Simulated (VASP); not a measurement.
# Ga (I4/mmm) in VASP: further runs

The runs below take Ga through single point, with PBEsol.

All numbers are computed with VASP 6.6.1; they aren't measurements. Logs are shortened: lines on timing, memory, paths and dates and some standing lists are left out, and cuts for length are marked.

**1. The cell of the first run**

Symmetry: I4/mmm, No. 139, tetragonal system. The conventional cell has a = 2.808 Å, b = 2.808 Å, c = 4.280 Å, α = 90.00°, β = 90.00°, γ = 90.00°. Ga (site symmetry 4/mmm) has 12 Ga at 2.81 to 2.92 Å within 3.7 Å.

**2. Single point, PBEsol (strain -0.0400 x Voigt [0, 0, 1, 0, 0, 0])**

The input, INCAR:

```
SYSTEM = Ga
PREC = Accurate ; ENCUT = 520
EDIFF = 1E-6 ; ISMEAR = 0
SIGMA = 0.15 ; LREAL = .FALSE.
LASPH = .TRUE. ; NELM = 80
ALGO = Fast ; ISIF = 2
LWAVE = .FALSE. ; LCHARG = .FALSE.
GGA = PS ; NBANDS = 12
```

The input, KPOINTS:

```
Automatic mesh
0
G
  24 24 24
  0 0 0
```

The input, POSCAR:

```
Ga
1.0
   -1.4040000000      1.4040000000      2.1398400000
    1.4040000000     -1.4040000000      2.1398400000
    1.4040000000      1.4040000000     -2.1398400000
Ga
1
Direct
    0.0000000000      0.0000000000      0.0000000000
```

Potentials or basis: VASP PAW PBE potentials, release 64 (Ga_d).

The run is started by

```bash
> cat potpaw_PBE.64/Ga_d/POTCAR > POTCAR
> mpirun -np 1 vasp_std > vasp.out
```

OUTCAR:

```text
SYSTEM = Ga
   PREC = Accurate
   ENCUT = 520
   EDIFF = 1E-6
   ISMEAR = 0
   LREAL = .FALSE.
   LASPH = .TRUE.
   NELM = 80
   ISIF = 2
   GGA = PS

 ion  position               nearest neighbor table
   1  0.000  0.000  0.000-

  LATTYP: Found a body centered tetragonal cell.
 ALAT       =     2.8080000000
 C/A-ratio  =     1.5241025641

  Lattice vectors:

 A1 = (  -1.4040000000,   1.4040000000,   2.1398400000)
 A2 = (   1.4040000000,  -1.4040000000,   2.1398400000)
 A3 = (   1.4040000000,   1.4040000000,  -2.1398400000)

Analysis of symmetry for initial positions (statically):
=====================================================================
 Subroutine PRICEL returns:
 Original cell was already a primitive cell.

 Routine SETGRP: Setting up the symmetry group for a
 body centered tetragonal supercell.

 Subroutine GETGRP returns: Found 16 space group operations
 (whereof 16 operations were pure point group operations)
 out of a pool of 16 trial point group operations.

The static configuration has the point symmetry D_4h.

Analysis of symmetry for dynamics (positions and initial velocities):
=====================================================================
 Subroutine PRICEL returns:
 Original cell was already a primitive cell.

 Routine SETGRP: Setting up the symmetry group for a
 body centered tetragonal supercell.

 Subroutine GETGRP returns: Found 16 space group operations
 (whereof 16 operations were pure point group operations)
 out of a pool of 16 trial point group operations.

The dynamic configuration has the point symmetry D_4h.

 Subroutine INISYM returns: Found 16 space group operations
 (whereof 16 operations are pure point group operations),
 and found     1 'primitive' translations

----------------------------------------------------------------------------------------

                                     Primitive cell

  volume of cell :      16.8723

  direct lattice vectors                    reciprocal lattice vectors
    -1.404000000  1.404000000  2.139840000     0.000000000  0.356125356  0.233662330
     1.404000000 -1.404000000  2.139840000     0.356125356  0.000000000  0.233662330
     1.404000000  1.404000000 -2.139840000     0.356125356  0.356125356  0.000000000

  length of vectors
     2.919134671  2.919134671  2.919134671     0.425938204  0.425938204  0.503637309

  position of ions in fractional coordinates (direct lattice)
     0.000000000  0.000000000  0.000000000

  ion indices of the primitive-cell ions
   primitive index   ion index
                 1           1

----------------------------------------------------------------------------------------

 KPOINTS: Automatic mesh

Automatic generation of k-mesh.
 Grid dimensions read from file:
 generate k-points for:   24   24   24

 Generating k-lattice:

  Cartesian coordinates                     Fractional coordinates (reciprocal lattice)
     0.000000000  0.014838557  0.009735930     0.041666667  0.000000000 -0.000000000
     0.014838557  0.000000000  0.009735930     0.000000000  0.041666667 -0.000000000
     0.014838557  0.014838557  0.000000000     0.000000000  0.000000000  0.041666667

  Length of vectors
     0.017747425  0.017747425  0.020984888

  Shift w.r.t. Gamma in fractional coordinates (k-lattice)
     0.000000000  0.000000000  0.000000000

 Subroutine IBZKPT returns following result:
 ===========================================

 Found   1063 irreducible k-points:

 Following reciprocal coordinates:
            Coordinates               Weight
  0.000000  0.000000  0.000000      1.000000
  0.041667 -0.000000  0.000000      8.000000
  0.083333  0.000000 -0.000000      8.000000
  0.125000  0.000000 -0.000000      8.000000
  0.166667  0.000000 -0.000000      8.000000
  0.208333  0.000000  0.000000      8.000000
[... 16 lines left out ...]
  0.416667  0.041667  0.000000     16.000000
  0.458333  0.041667 -0.000000     16.000000
 [... further k-points ...]
   k-points           NKPTS =   1063   k-points in BZ     NKDIM =   1063   number of bands    NBANDS=     12
   number of dos      NEDOS =    301   number of ions     NIONS =      1
   total plane-waves  NPLWV =  13824
   dimension x,y,z NGX =    24 NGY =   24 NGZ =   24
   dimension x,y,z NGXF=    48 NGYF=   48 NGZF=   48
   ions per type =               1
   NGX,Y,Z   is equivalent  to a cutoff of  13.67, 13.67, 13.67 a.u.
   NGXF,Y,Z  is equivalent  to a cutoff of  27.34, 27.34, 27.34 a.u.
 SYSTEM =  Ga
   PREC   = accura    normal or accurate (medium, high low for compatibility)
   ISTART =      0    job   : 0-new  1-cont  2-samecut
   ICHARG =      2    charge: 1-file 2-atom 10-const
   ISPIN  =      1    spin polarized calculation?
   LNONCOLLINEAR =      F non collinear calculations
   LSORBIT =      F    spin-orbit coupling
   LASPH  =      T    aspherical Exc in radial PAW
   ENCUT  =  520.0 eV  38.22 Ry    6.18 a.u.   5.43  5.43  5.43*2*pi/ulx,y,z
   NELM   =     80;   NELMIN=  2; NELMDL= -5     # of ELM steps
   EDIFF  = 0.1E-05   stopping-criterion for ELM
   LREAL  =      F    real-space projection
   EDIFFG = 0.1E-04   stopping-criterion for IOM
   NSW    =      0    number of steps for IOM
   IBRION =     -1    ionic relax: 0-MD 1-quasi-New 2-CG
   NFREE  =      0    steps in history (QN), initial steepest desc. (CG)
   ISIF   =      2    stress and relaxation
   ISYM   =      2    0-nonsym 1-usesym 2-fastsym
   POTIM  = 0.5000    time-step for ionic-motion
   TEBEG  =    0.0;   TEEND  =   0.0 temperature during run
   PSTRESS=    0.0 pullay stress
   NELECT =      13.0000    total number of electrons
   NUPDOWN=      -1.0000    fix difference up-down
   EMIN   =  10.00;   EMAX   =-10.00  energy-range for DOS
   EFERMI =   0.00;   METHOD = LEGACY
   ISMEAR =     0;   SIGMA  =   0.15  broadening in eV -4-tet -1-fermi 0-gaus
   EFERMI_NEDOS =   21; number of points for ismear=-14 and -15
   IALGO  =     68    algorithm
   IMIX   =      4    mixing-type and parameters
     AMIX     =   0.40;   BMIX     =  1.00
     AMIX_MAG =   1.60;   BMIX_MAG =  1.00
  volume/ion in A,a.u.               =      16.87       113.86
  Fermi-wavevector in a.u.,A,eV,Ry     =   1.500828  2.836153 30.646894  2.252483
  Thomas-Fermi vector in A             =   2.612277
   LORBIT       =      0    0 simple, 1 ext, 2 COOP (PROOUT), +10 PAW based schemes
   GGA     = PS    functional components
   LHFCALC =     F    Hartree Fock is set to
   AEXX    =    0.0000 exact exchange contribution
   IVDW    =     0    specifies the selected vdW correction
   LEPSILON=     F    determine dielectric tensor
   LRPA    =     F    only Hartree local field effects (RPA)
 non-spin polarized calculation
 RMM-DIIS sequential band-by-band and
 Gauss-broadening in eV      SIGMA  =   0.15
  energy-cutoff  :      520.00
  volume of cell :       16.87
 maximum number of plane-waves:       469
 NGX is ok and might be reduce to    24

 number of electron      13.0000005 magnetization

 Free energy of the ion-electron system (eV)
  ---------------------------------------------------
  ext. energy  EPLUGINS =         0.00000000
  ---------------------------------------------------
  free energy    TOTEN  =        -3.32871021 eV

  energy without entropy =       -3.32507449  energy(sigma->0) =       -3.32689235

 E-fermi :   6.5221     XC(G=0): -11.7233

 val. band max:        6.5205486182   @ k =  -0.3333   0.5000   0.3333
 cond. band min:       6.5247280783   @ k =   0.2500   0.2500   0.1667
 fundamental gap:      0.0041794602
 Fermi energy:         6.5221276345

 k-point     1 :       0.0000    0.0000    0.0000
  band No.  band energies     occupation
      1      -8.5220      2.00000
      2      -8.4306      2.00000
      3      -8.4306      2.00000
      4      -8.3525      2.00000
      5      -8.2544      2.00000
      6      -5.4568      2.00000
      7      19.9565      0.00000
      8      19.9565      0.00000
      9      20.0880      0.00000
     10      23.0479      0.00000
     11      23.4259      0.00000
     12      23.8151      0.00000

 k-point     2 :       0.0417   -0.0000    0.0000
  band No.  band energies     occupation
      1      -8.5195      2.00000
      2      -8.4310      2.00000
      3      -8.4280      2.00000
      4      -8.3523      2.00000
      5      -8.2556      2.00000
      6      -5.4084      2.00000
      7      19.2556      0.00000
      8      19.8682      0.00000
      9      19.8848      0.00000
     10      22.4447      0.00000
     11      23.7496      0.00000
     12      23.9836      0.00000

 k-point     3 :       0.0833    0.0000   -0.0000
  band No.  band energies     occupation
      1      -8.5132      2.00000
      2      -8.4326      2.00000
      3      -8.4207      2.00000
      4      -8.3509      2.00000
      5      -8.2588      2.00000
      6      -5.2625      2.00000
      7      17.6592      0.00000
      8      19.4658      0.00000
      9      19.6450      0.00000
     10      22.1280      0.00000
     11      24.2542      0.00000
     12      24.4440      0.00000

 k-point     4 :       0.1250    0.0000   -0.0000
  band No.  band energies     occupation
      1      -8.5062      2.00000
      2      -8.4361      2.00000
      3      -8.4100      2.00000
      4      -8.3457      2.00000
      5      -8.2627      2.00000
      6      -5.0180      2.00000
      7      15.8376      0.00000
      8      18.9545      0.00000
      9      19.3638      0.00000
     10      21.9565      0.00000
     11      24.3874      0.00000
     12      25.1032      0.00000

 k-point     5 :       0.1667    0.0000   -0.0000
  band No.  band energies     occupation
      1      -8.5027      2.00000
      2      -8.4421      2.00000
      3      -8.3985      2.00000
      4      -8.3334      2.00000
      5      -8.2655      2.00000
      6      -4.6732      2.00000
      7      13.9955      0.00000
      8      18.4340      0.00000
      9      19.0823      0.00000
     10      21.8298      0.00000
     11      23.8017      0.00000
     12      25.8276      0.00000
[... 228 lines left out ...]
      1      -8.5488      2.00000
      2      -8.4786      2.00000
      3      -8.3981      2.00000
      4      -8.2262      2.00000
      5      -8.2092      2.00000
      6      -1.9910      2.00000
      7       6.7838      0.01363
      8      16.6225      0.00000
      9      17.7653      0.00000
     10      20.9953      0.00000
     11      21.7217      0.00000
     12      23.7712      0.00000

 k-point    22 :       0.3750    0.0417   -0.0000
  band No.  band energies     occupation
      1      -8.5630      2.00000
      2      -8.4861      2.00000
      3      -8.4058      2.00000
      4      -8.2051      2.00000
      5      -8.1880      2.00000
      6      -1.1134      2.00000
      7       5.3099      2.00000
      8      16.4114      0.00000
      9      17.6615      0.00000
     10      20.7582      0.00000
     11      21.5630      0.00000
     12      23.5034      0.00000

 k-point    23 :       0.4167    0.0417    0.0000
  band No.  band energies     occupation
      1      -8.5741      2.00000
      2      -8.4912      2.00000
      3      -8.4122      2.00000
      4      -8.1924      2.00000
      5      -8.1686      2.00000
      6      -0.1411      2.00000
      7       3.9268      2.00000
      8      16.2240      0.00000
      9      17.6551      0.00000
     10      20.6084      0.00000
     11      21.3904      0.00000
     12      23.4502      0.00000

 k-point    24 :       0.4583    0.0417   -0.0000
  band No.  band energies     occupation
      1      -8.5808      2.00000
      2      -8.4939      2.00000
      3      -8.4162      2.00000
      4      -8.1866      2.00000
      5      -8.1558      2.00000
      6       0.9112      2.00000
      7       2.6503      2.00000
      8      16.0792      0.00000
      9      17.7201      0.00000
     10      20.5315      0.00000
     11      21.2737      0.00000
     12      23.5705      0.00000

 [... further k-points ...]

------------------------ aborting loop because EDIFF is reached ----------------------------------------

  FORCE on cell =-STRESS in cart. coord.  units (eV):
  Direction    XX          YY          ZZ          XY          YZ          ZX
  --------------------------------------------------------------------------------------
  -------------------------------------------------------------------------------------
  Total        0.3607918      0.3607918      0.3544199      0.0000000      0.0000000      0.0000000
  in kB       34.2603482     34.2603482     33.6552786      0.0000000      0.0000000      0.0000000
  external PRESSURE =      34.0586583 kB  Pullay stress =       0.0000000 kB

 VOLUME and BASIS-vectors are now :
 -----------------------------------------------------------------------------
  energy-cutoff  :      520.00
  volume of cell :       16.87
      direct lattice vectors                 reciprocal lattice vectors
    -1.404000000  1.404000000  2.139840000     0.000000000  0.356125356  0.233662330
     1.404000000 -1.404000000  2.139840000     0.356125356  0.000000000  0.233662330
     1.404000000  1.404000000 -2.139840000     0.356125356  0.356125356  0.000000000

 POSITION                                       TOTAL-FORCE (eV/Angst)
 -----------------------------------------------------------------------------------
      0.00000      0.00000      0.00000         0.000000     -0.000000     -0.000000
 -----------------------------------------------------------------------------------
    total drift:                               -0.000000      0.000000     -0.000000

  FREE ENERGIE OF THE ION-ELECTRON SYSTEM (eV)
  ---------------------------------------------------
  free  energy   TOTEN  =        -3.3287102134 eV

  energy  without entropy=       -3.3250744949  energy(sigma->0) =       -3.32689235
```

It took 2.1 min on 1 thread of Intel Xeon Platinum 8259CL at 2.50GHz (Skylake/Cascade Lake), shared host; peak memory 0.31 GiB.

What came out:

```
Free energy            : -3.3287 eV
Pressure               : 3.4 GPa
Band gap on the k mesh : zero (an odd number of electrons rules out a gap without spin polarisation)
```

Caveat: the cell differs from its parent crystal (strain -0.0400 x Voigt [0, 0, 1, 0, 0, 0]); the cell stands under pressure; the PAW data sets were made with another functional, which shifts forces and pressure a little.

**3. Single point, PBEsol (strain -0.0300 x Voigt [0, 0, 1, 0, 0, 0])**

The input, INCAR:

```
  ALGO = Fast
  EDIFF = 1E-6
  ENCUT = 520
  GGA = PS
  ISIF = 2
  ISMEAR = 0
  LASPH = T
  LCHARG = F
  LREAL = F
  LWAVE = F
  NBANDS = 12
  NELM = 80
  PREC = Accurate
  SIGMA = 0.15
```

The input, KPOINTS:

```
k-points
0
Gamma
  24 24 24
```

The input, POSCAR:

```
Ga
1.0
   -1.4040000000      1.4040000000      2.1621300000
    1.4040000000     -1.4040000000      2.1621300000
    1.4040000000      1.4040000000     -2.1621300000
Ga
1
Direct
    0.0000000000      0.0000000000      0.0000000000
```

Potentials or basis: VASP PAW PBE potentials, release 64 (Ga_d).

The run is started by

```bash
> cat potpaw_PBE.64/Ga_d/POTCAR > POTCAR
> mpirun -np 1 vasp_std > vasp.out
```

It took 2.2 min on 1 thread of Intel Xeon Platinum 8259CL at 2.50GHz (Skylake/Cascade Lake), shared host; peak memory 0.32 GiB.

It converged, with:

```
Free energy            : -3.3319 eV
Pressure               : 2.6 GPa
Band gap on the k mesh : zero (an odd number of electrons rules out a gap without spin polarisation)
```

Stress tensor (GPa, compression positive):
```
2.71 0.00 0.00
0.00 2.71 0.00
0.00 0.00 2.53
```

Levels at points of the mesh, in eV from the Fermi level:
```
           k point  band 3  band 4  band 5  band 6  band 7  band 8  band 9  band 10
(0.00, 0.00, 0.00)  -14.92  -14.86  -14.75  -11.88   13.33   13.33   13.45    16.50
(0.50, 0.00, 0.00)  -14.91  -14.69  -14.65   -5.03   -4.49    9.45   11.80    13.68
(0.50, 0.50, 0.00)  -14.69  -14.68  -14.59   -2.53   -1.51    4.46    5.11     8.40
(0.50, 0.50, 0.50)  -14.67  -14.65  -14.65   -3.63   -3.41    6.28    6.28     9.60
```

Caveat: the cell differs from its parent crystal (strain -0.0300 x Voigt [0, 0, 1, 0, 0, 0]); the PAW data sets were made with another functional, which shifts forces and pressure a little.
